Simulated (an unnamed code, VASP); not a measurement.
## Two plane-wave programs on C

```
C
1.0
     1.78014   -1.78014    0.00000
     1.78014    0.00000   -1.78014
     7.40924    7.40924    7.40924
C
12
Cartesian
  4.3022 0.7420 0.7420
  0.7420 0.7420 0.7420
  4.3022 2.5221 2.5221
  7.8625 4.3022 4.3022
  7.8625 2.5221 2.5221
  7.8625 6.0824 6.0824
  5.1923 1.6320 1.6320
  5.1923 -0.1481 -0.1481
  5.1923 3.4122 3.4122
  8.7526 5.1923 5.1923
  5.1923 5.1923 5.1923
  1.6320 -0.1481 -0.1481
```

Alike in both runs: task single point; functional r2SCAN; k mesh 10 × 10 × 2; occupations gaussian, width 0.05 eV; no spin polarisation.

```csv
,VASP,unnamed code
version,VASP 6.6.1,unnamed code
potentials or method,"VASP PAW PBE potentials, release 64 (C_h)","scalar-relativistic, plane waves, PAW"
plane-wave cutoff (eV),1430,500
valence electrons in the cell,48,48
```

The unnamed code gave:

| Quantity | Value |
| --- | --- |
| gap on the k mesh at the Fermi level (eV) | 3.22 |
| least direct gap on the mesh (eV) | 3.73 |
| pressure (GPa) | -7.7 |
| traceless stress, the component that is largest in VASP (GPa) | -6.35 |
| rms of the force components (eV/Å) | 0.658 |

Task: Estimate VASP's values.

Result: gap on the k mesh at the Fermi level (eV): 3.22; least direct gap on the mesh (eV): 3.73; pressure (GPa): -8.3; traceless stress, the component that is largest in VASP (GPa): -6.34; rms of the force components (eV/Å): 0.657.

VASP's potentials were made for PBE, not for r2SCAN. Atom by atom the forces differ by 0.003 eV/Å (rms over components). With one functional, cell and mesh, what is left measures potentials, basis and numerics.

Cost of the runs:

|  | VASP | unnamed code |
| --- | --- | --- |
| wall time | not given | 5.6 s |
| run on | 1 core | 2 threads |
| processor | Intel Xeon Platinum 8488C (Sapphire Rapids) | Arm Neoverse V1 |
| launch command | `mpirun -np 1 vasp_std > vasp.out` | `dft run input.yaml --threads 2 --pin off --max-ram 5120MiB --backend cpu --events-out ev --progress --plain --runs-dir out` |

Each run was timed once on a shared host, so it is rough. A time includes anything else that the run computed. The unnamed code was a development build. These times show the scale of the cost.
